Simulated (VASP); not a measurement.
# WS2 (P6_3/mmc) in VASP: notebook, part 2 of 2

VASP 6.6.1.

### 4 Single point, PBEsol (biaxial strain in the a-b plane: -2.0 %, then relaxed in part)

File INCAR:

```
SYSTEM = WS2
PREC     = Accurate       ! precision mode
ENCUT    = 520            ! plane-wave cutoff, eV
EDIFF    = 1E-7           ! SCF threshold, eV
ISMEAR   = 0              ! smearing method
SIGMA    = 0.02           ! smearing width, eV
LREAL    = .FALSE.        ! projectors in reciprocal space
LASPH    = .TRUE.         ! aspherical terms in the spheres
NELM     = 60             ! most SCF steps
ALGO     = Normal         ! electronic algorithm
ISIF     = 2              ! what is computed and relaxed
LWAVE    = .FALSE.        ! write WAVECAR
LCHARG   = .FALSE.        ! write CHGCAR
GGA      = PS             ! functional
NBANDS   = 35             ! bands
```

File KPOINTS:

```
Automatic mesh
0
G
  12 12 2
  0 0 0
```

File POSCAR:

```
WS2
1.0
    3.0831620165      0.0000000000      0.0000000000
   -1.5415810083      2.6700966303      0.0000000000
    0.0000000000      0.0000000000     12.8080278731
W S
2 4
Direct
    0.3333333333      0.6666666667      0.2500000000
    0.6666666667      0.3333333333      0.7500000000
    0.3333333333      0.6666666667      0.6257636850
    0.6666666667      0.3333333333      0.1257636850
    0.3333333333      0.6666666667      0.8742363150
    0.6666666667      0.3333333333      0.3742363150
```

Run with:

```sh
$ cat potpaw_PBE.64/W_sv/POTCAR potpaw_PBE.64/S/POTCAR > POTCAR
$ mpirun -np 1 vasp_std > vasp.out
```

It took 80 s on 1 thread of Intel Xeon 6975P-C (Granite Rapids), shared host; peak memory 0.28 GiB.

Results (log left out):

| Item | Value |
| --- | --- |
| Free energy | -50.4680 eV |
| Pressure | 4.3 GPa |
| Largest force | 0.023 eV/Å |
| Band gap on the k mesh | 1.20 eV, indirect (least direct gap 2.18 eV) |

Forces in eV/Å, atoms in the order of the input:
```
W    0.000  0.000  0.000
W    0.000  0.000  0.000
S    0.000  0.000 -0.023
S    0.000  0.000 -0.023
S    0.000  0.000  0.023
S    0.000  0.000  0.023
```

Stress tensor (GPa, compression positive):
```
6.44 0.00 0.00
0.00 6.44 0.00
0.00 0.00 0.15
```

Levels at points of the mesh, in eV from the valence-band top:
| k point | band 23 | band 24 | band 25 | band 26 | band 27 | band 28 | band 29 | band 30 |
| --- | --- | --- | --- | --- | --- | --- | --- | --- |
| (0.00, 0.00, 0.00) | -1.64 | -1.64 | -1.21 | 0.00 | 2.86 | 2.86 | 2.87 | 2.87 |
| (0.50, 0.00, 0.00) | -1.38 | -1.36 | -1.30 | -1.23 | 3.03 | 3.03 | 3.06 | 3.43 |
| (0.00, 0.00, 0.50) | -1.66 | -1.66 | -0.36 | -0.36 | 2.86 | 2.86 | 2.86 | 2.86 |
| (0.50, 0.00, 0.50) | -1.34 | -1.34 | -1.30 | -1.30 | 3.04 | 3.04 | 3.25 | 3.25 |

Caveat: the cell differs from its parent crystal (biaxial strain in the a-b plane: -2.0 %, then relaxed in part); the PAW data sets were made with another functional, which shifts forces and pressure a little; spin-orbit coupling is left out, which moves the levels of the heavy elements; this functional lacks dispersion, which binds the layers, so the pressure and a relaxed spacing across them are unreliable.

### 5 Single point, PBEsol (biaxial strain in the a-b plane: -2.0 %)

File INCAR:

```
SYSTEM = WS2
ALGO = Normal
EDIFF = 1E-7
ENCUT = 520
GGA = PS
ISIF = 2
ISMEAR = 0
LASPH = .True.
LCHARG = .False.
LREAL = .False.
LWAVE = .False.
NBANDS = 35
NELM = 80
PREC = Accurate
SIGMA = 0.02
```

File KPOINTS:

```
k-points
0
Gamma
  12 12 2
  0 0 0
```

File POSCAR:

```
WS2
1.0
    3.0831620165      0.0000000000      0.0000000000
   -1.5415810083      2.6700966303      0.0000000000
    0.0000000000      0.0000000000     12.8570613884
W S
2 4
Direct
    0.3333333333      0.6666666667      0.2500000000
    0.6666666667      0.3333333333      0.7500000000
    0.3333333333      0.6666666667      0.6266015054
    0.6666666667      0.3333333333      0.1266015054
    0.3333333333      0.6666666667      0.8733984946
    0.6666666667      0.3333333333      0.3733984946
```

Run with:

```sh
$ cat potpaw_PBE.64/W_sv/POTCAR potpaw_PBE.64/S/POTCAR > POTCAR
$ mpirun -np 1 vasp_std > vasp.out
```

Run time: 74 s. Hardware: 1 thread of Intel Xeon 6975P-C (Granite Rapids), shared host; peak memory 0.28 GiB.

It converged, with:

```
Free energy            : -50.4665 eV
Pressure               : 4.8 GPa
Largest force          : 0.123 eV/Å
Band gap on the k mesh : 1.23 eV, indirect (least direct gap 2.17 eV)
```

Forces on the atoms (eV/Å):
```
W    0.000  0.000  0.000
W    0.000  0.000  0.000
S    0.000  0.000 -0.123
S    0.000  0.000 -0.123
S    0.000  0.000  0.123
S    0.000  0.000  0.123
```

Stress tensor (GPa, compression positive):
```
6.75 0.00 0.00
0.00 6.75 0.00
0.00 0.00 1.02
```

Levels at points of the mesh, in eV from the valence-band top:
```
           k point  band 22  band 23  band 24  band 25  band 26  band 27  band 28  band 29  band 30  band 31
(0.00, 0.00, 0.00)    -1.69    -1.67    -1.67    -1.18     0.00     2.87     2.87     2.87     2.87     2.93
(0.50, 0.00, 0.00)    -2.63    -1.38    -1.37    -1.30    -1.24     3.02     3.05     3.05     3.43     3.51
(0.00, 0.00, 0.50)    -1.68    -1.68    -1.68    -0.36    -0.36     2.87     2.87     2.87     2.87     2.99
(0.50, 0.00, 0.50)    -2.71    -1.33    -1.33    -1.31    -1.31     3.04     3.04     3.26     3.26     3.78
```

Caveat: the cell differs from its parent crystal (biaxial strain in the a-b plane: -2.0 %); the PAW data sets were made with another functional, which shifts forces and pressure a little; spin-orbit coupling is left out, which moves the levels of the heavy elements; this functional lacks dispersion, which binds the layers, so the pressure and a relaxed spacing across them are unreliable. A k mesh can miss the band edges.

### 6 Single point, PBEsol (strain along c alone, the other axes held: -2.0 %, then relaxed in part)

File INCAR:

```
SYSTEM = WS2
ALGO = Normal ; EDIFF = 1E-7
ENCUT = 520 ; GGA = PS
ISIF = 2 ; ISMEAR = 0
LASPH = .True. ; LCHARG = .True.
LELF = .True. ; LREAL = .False.
LVHAR = .True. ; LWAVE = .False.
NBANDS = 35 ; NELM = 60
PREC = Accurate ; SIGMA = 0.02
```

KPOINTS is that of step 5.

File POSCAR:

```
WS2
1.0
    3.1460836903      0.0000000000      0.0000000000
   -1.5730418452      2.7245883983      0.0000000000
    0.0000000000      0.0000000000     12.4505139927
W S
2 4
Direct
    0.3333333333      0.6666666667      0.2500000000
    0.6666666667      0.3333333333      0.7500000000
    0.3333333333      0.6666666667      0.6241725630
    0.6666666667      0.3333333333      0.1241725630
    0.3333333333      0.6666666667      0.8758274370
    0.6666666667      0.3333333333      0.3758274370
```

Potentials or basis: VASP PAW PBE potentials, release 64 (W_sv, S).

Run with:

```sh
$ cat potpaw_PBE.64/W_sv/POTCAR potpaw_PBE.64/S/POTCAR > POTCAR
$ mpirun -np 1 vasp_std > vasp.out
```

Run time: 82 s. Hardware: 1 thread of Intel Xeon 6975P-C (Granite Rapids), shared host; peak memory 0.28 GiB.

It converged, with:

* Free energy: -50.5507 eV
* Pressure: 0.4 GPa
* Largest force: 0.024 eV/Å
* Band gap on the k mesh: 1.01 eV, indirect (least direct gap 1.85 eV)

Forces in eV/Å, atoms in the order of the input:
```
W    0.000  0.000  0.000
W    0.000  0.000  0.000
S    0.000  0.000 -0.024
S    0.000  0.000 -0.024
S    0.000  0.000  0.024
S    0.000  0.000  0.024
```

Stress tensor (GPa, compression positive):
```
0.22 0.00 0.00
0.00 0.22 0.00
0.00 0.00 0.68
```

Levels at points of the mesh, in eV from the valence-band top:
| k point | band 23 | band 24 | band 25 | band 26 | band 27 | band 28 | band 29 | band 30 |
| --- | --- | --- | --- | --- | --- | --- | --- | --- |
| (0.00, 0.00, 0.00) | -2.15 | -1.56 | -1.21 | 0.00 | 2.38 | 2.38 | 2.39 | 2.39 |
| (0.50, 0.00, 0.00) | -1.89 | -1.71 | -1.67 | -1.51 | 2.39 | 2.43 | 2.66 | 2.97 |
| (0.00, 0.00, 0.50) | -2.17 | -2.17 | -0.33 | -0.33 | 2.38 | 2.38 | 2.38 | 2.38 |
| (0.50, 0.00, 0.50) | -1.80 | -1.80 | -1.58 | -1.58 | 2.41 | 2.41 | 2.84 | 2.84 |

Caveat: the cell differs from its parent crystal (strain along c alone, the other axes held: -2.0 %, then relaxed in part); the PAW data sets were made with another functional, which shifts forces and pressure a little; spin-orbit coupling is left out, which moves the levels of the heavy elements; this functional lacks dispersion, which binds the layers, so the pressure and a relaxed spacing across them are unreliable.

### 7 The runs side by side

```tsv
task	cell	k mesh	cutoff (eV)	smearing	gap on the mesh (eV)	pressure (GPa)	largest force (eV/Å)
single point	a = 3.184, b = 3.184, c = 12.978 Å, angles 90.0, 90.0, 120.0°, 6 atoms	6 × 6 × 2	520	gaussian 0.1 eV	1.20	-2.8	0.09
relaxation of cell and atoms	relaxed to 8 GPa from a = 3.040, b = 3.040, c = 11.626 Å, angles 90.0, 90.0, 120.0°, 6 atoms	12 × 12 × 4	600	gaussian 0.02 eV	0.52	8.0	-
single point	a = 3.083, b = 3.083, c = 12.808 Å, angles 90.0, 90.0, 120.0°, 6 atoms	12 × 12 × 2	520	gaussian 0.02 eV	1.20	4.3	0.02
single point	a = 3.083, b = 3.083, c = 12.857 Å, angles 90.0, 90.0, 120.0°, 6 atoms	12 × 12 × 2	520	gaussian 0.02 eV	1.23	4.8	0.12
single point	a = 3.146, b = 3.146, c = 12.451 Å, angles 90.0, 90.0, 120.0°, 6 atoms	12 × 12 × 2	520	gaussian 0.02 eV	1.01	0.4	0.02
```

Alike in all rows: level PBEsol; potentials or basis VASP PAW PBE potentials, release 64 (W_sv, S); no spin polarisation.

Caveats: the PAW data sets were made with another functional, which shifts forces and pressure a little; spin-orbit coupling is left out, which moves the levels of the heavy elements; this functional lacks dispersion, which binds the layers, so the pressure and a relaxed spacing across them are unreliable (some runs); the cell is relaxed towards a set pressure, so the enthalpy falls and the energy may rise (some runs).

Absolute energies hang on the potentials; compare differences alone.
